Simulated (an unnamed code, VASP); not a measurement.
## Two plane-wave programs on Ga2SbP

```
CELL_PARAMETERS angstrom
4.05538 0.00000 0.00000
0.00000 4.05538 0.00000
0.00000 0.00000 5.75406
ATOMIC_POSITIONS crystal
P 0.00000 0.00000 0.00000
Ga 0.00000 0.50000 0.77642
Ga 0.50000 0.00000 0.22358
Sb 0.50000 0.50000 0.50000
```

Alike in both runs: task single point; functional PBE; k mesh 6 × 6 × 4; occupations fermi-dirac, width 0.02 eV; no spin polarisation.

|  | VASP | unnamed code |
| --- | --- | --- |
| version | VASP 6.6.1 | unnamed code |
| potentials or method | VASP PAW PBE potentials, release 64 (P, Ga_d, Sb) | plane waves, PAW |
| plane-wave cutoff (eV) | 520 | 420 |
| valence electrons in the cell | 36 | 46 |

The unnamed code gave:

```
pressure (GPa)                     : 4.0
rms of the force components (eV/Å) : 0.027
```

Task: What did VASP give for the same quantities?

Result: Pressure (GPa): 4.1; rms of the force components (eV/Å): 0.031.

VASP's potentials hold 36 valence electrons a cell and the unnamed code's 46, so a difference there can come from the potentials and not from the codes.

Spin-orbit coupling is off throughout.

Time and hardware:

|  | VASP | unnamed code |
| --- | --- | --- |
| wall time | not given | 3.6 s |
| run on | 1 core | 2 threads |
| processor | Intel Xeon 6975P-C (Granite Rapids) | Arm Neoverse V2 |
| launch command | `mpirun -np 1 vasp_std > vasp.out` | `dft run input.yaml --threads 2 --pin off --max-ram 2764MiB --backend cpu --events-out ev --progress --plain --runs-dir out` |

Each time is that of a single run on a host shared with other jobs, which can slow it. A time includes anything else that the run computed. The unnamed code was a development build. These times show the scale of the cost.
